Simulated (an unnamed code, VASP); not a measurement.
Two plane-wave programs on LiZr2Mo

The input INCAR:

```
PREC = Accurate
ENCUT = 600
EDIFF = 1E-7
ISMEAR = 0
SIGMA = 0.1
LREAL = False
LASPH = True
NELM = 60
ALGO = Normal
ISIF = 3
LWAVE = False
LCHARG = False
GGA = PE
IBRION = 2
NSW = 90
EDIFFG = -0.04
```

Contents of KPOINTS:

```
Automatic mesh
0
Gamma
  6 6 4
```

Contents of POSCAR:

```
LiZr2Mo
1.0
    4.0036600900      0.0000000000      0.0000000000
   -2.0018300500      3.4672713500      0.0000000000
    0.0000000000      0.0000000000      5.1430649400
Li Zr Mo
1 2 1
Direct
    0.0000000000      0.0000000000      0.0000000000
    0.3333333300      0.6666666700      0.0000000000
    0.6666666700      0.3333333300      0.0000000000
    0.0000000000      0.0000000000      0.5000000000
```

Input for the unnamed code:

```yaml
crystal:
  lattice:
    - [4.00366009, 0.0, 0.0]
    - [-2.00183005, 3.46727135, 0.0]
    - [0.0, 0.0, 5.14306494]
  atoms:
    - { symbol: Li, position: [0.0, 0.0, 0.0] }
    - { symbol: Zr, position: [0.33333333, 0.66666667, 0.0] }
    - { symbol: Zr, position: [0.66666667, 0.33333333, 0.0] }
    - { symbol: Mo, position: [0.0, 0.0, 0.5] }
basis:
  ecutwfc: 420
kpoints:
  mp_grid: { grid: [6, 6, 4] }
hamiltonian:
  xc: pbe
scf:
  occupations: { method: gaussian, width: 0.1 }
  lower_state_search: "off"
output:
  forces: true
  stress: true
  eigenvalues: true
relax:
  adjacent_minimum: "off"
  f_tol: 0.04
  max_steps: 70
  cell: { stress_tol: 0.4 }
```

Alike in both runs: task relaxation of cell and atoms; functional PBE; k mesh 6 × 6 × 4; occupations gaussian, width 0.1 eV; no spin polarisation.

|  | VASP | unnamed code |
| --- | --- | --- |
| version | VASP 6.6.1 | unnamed code |
| potentials or method | VASP PAW PBE potentials, release 64 (Li_sv, Zr_sv, Mo_sv) | scalar-relativistic, plane waves, PAW |
| plane-wave cutoff (eV) | 600 | 420 |
| valence electrons in the cell | 41 | 41 |

|  | VASP | unnamed code | unnamed code less VASP |
| --- | --- | --- | --- |
| gap on the k mesh at the Fermi level, each at its own relaxed structure (eV) | none | none | - |
| relaxed volume (Å³/atom) | 19.97 | 19.95 | -0.021 |
| relaxed length of the cell vector where the two differ most in proportion (Å) | 4.207 | 4.195 | -0.0124 |

A gap of «none» marks a metal or a gap that the smearing closes.

Noted on VASP's run: the cutoff is under 1.25 times that of the potentials, so the pressure is a little rough.

Run times:

|  | unnamed code | VASP |
| --- | --- | --- |
| wall time | 26 s | not given |
| run on | 1 thread | 1 core |
| processor | Arm Neoverse V1 | Intel Xeon Platinum 8259CL (Skylake/Cascade Lake) |
| launch command | `dft run input.yaml --threads 1 --pin off --max-ram 2048MiB --backend cpu --events-out ev --progress --plain --runs-dir out` | `mpirun -np 1 vasp_std > vasp.out` |

Each run was timed once on a host shared with other jobs, which can slow it. The unnamed code's time covers its whole relaxation, of 10 steps. The unnamed code was a development build.
